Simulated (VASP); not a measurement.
Set up this calculation in VASP 6.6.1, as the native input.

```
Task                   : relaxation of cell and atoms
Functional             : PBE
Potentials or basis    : VASP PAW PBE potentials, release 64 (Na_pv, H)
Cutoff                 : 500 eV
k mesh                 : 8 × 8 × 8
Occupations            : gaussian, width 0.01 eV
Spin                   : no spin polarisation
Dipole correction      : no
Further INCAR settings : ALGO = Normal; EDIFF = 1e-07; IBRION = 2; EDIFFG = -0.001; NSW = 80; ISIF = 3
```

The structure of NaH lies in POSCAR:

```
NaH
1.0
    0.0000000000      2.4151018777      2.4151018777
    2.4151018777      0.0000000000      2.4151018777
    2.4151018777      2.4151018777      0.0000000000
Na H
1 1
Direct
    0.0000000000      0.0000000000      0.0000000000
    0.5000000000      0.5000000000      0.5000000000
```

These files were run (other wordings do the same):

INCAR

```
SYSTEM = NaH
PREC = Accurate
ENCUT = 500
EDIFF = 1E-7
ISMEAR = 0
SIGMA = 0.01
LREAL = .FALSE.
LASPH = .TRUE.
NELM = 120
ALGO = Normal
ISIF = 3
LWAVE = .FALSE.
LCHARG = .FALSE.
GGA = PE
IBRION = 2
NSW = 80
EDIFFG = -0.001
GGA_COMPAT = .FALSE.
NELMIN = 4
```

KPOINTS

```
regular mesh
0
G
  8 8 8
  0 0 0
```

Potentials or basis: VASP PAW PBE potentials, release 64 (Na_pv, H).

The run is started by

```console
$ cat potpaw_PBE.64/Na_pv/POTCAR potpaw_PBE.64/H/POTCAR > POTCAR
$ mpirun -np 1 vasp_std > vasp.out
```

It gave:

- Relaxed volume: 14.07 Å³/atom
- Relaxed cell: a = 3.414 Å, b = 3.414 Å, c = 3.414 Å, α = 60.00°, β = 60.00°, γ = 60.00°
- Space group after relaxing (to 0.1 Å): Fm-3m (No. 225)
- Energy gained by relaxing: 0.0 meV/atom
- Ionic steps: 3
- Pressure after relaxing: 0.0 GPa
- Band gap on the k mesh: 3.76 eV (least direct gap 4.62 eV)

Run time: 11 s on 1 thread of AMD EPYC 7R13 Processor (Zen 3), with other jobs on the host, peak memory 0.11 GiB.
